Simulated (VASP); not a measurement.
**Y: single point with LDA**

Crystal: Y.

```xyz
2
Lattice="3.5393 0.0000 0.0000 -1.7696 3.0651 0.0000 0.0000 0.0000 5.5248" Properties=species:S:1:pos:R:3 pbc="T T T"
Y     0.0000    2.0434    1.3812
Y     1.7696    1.0217    4.1436
```

* Program: VASP 6.6.1
* Task: single point
* Functional: LDA
* Potentials or basis: VASP PAW LDA potentials, release 64 (Y_sv)
* Cutoff: 520 eV
* k mesh: 10 × 10 × 6
* Occupations: gaussian, width 1 eV
* Spin: no spin polarisation
* Dipole correction: no
* Further INCAR settings: ALGO = Normal; EDIFF = 1e-07; NBANDS = 18

| Quantity | Value |
| --- | --- |
| Pressure | 1.3 GPa |
| Band gap on the k mesh | zero (bands 11 and 12 overlap by 1.76 eV) |

Stress tensor (GPa, compression positive):
```
0.82 0.00 0.00
0.00 0.82 0.00
0.00 0.00 2.20
```

Levels at points of the mesh, in eV from the Fermi level:
```tsv
k point	band 9	band 10	band 11	band 12	band 13	band 14
(0.00, 0.00, 0.00)	-4.81	-2.01	1.30	1.77	1.77	2.15
(0.50, 0.00, 0.00)	-1.71	-1.38	-0.97	0.09	1.44	1.56
(0.00, 0.00, 0.50)	-3.25	-3.25	1.00	1.00	1.68	1.68
(0.50, 0.00, 0.50)	-1.81	-1.81	0.04	0.04	1.68	1.68
```

It took 48 s on 1 thread of Intel(R) Xeon(R) Processor (Emerald Rapids), on a shared host, peak memory 0.2 GiB.

Caveat: so wide a smearing shifts energies and pressures.
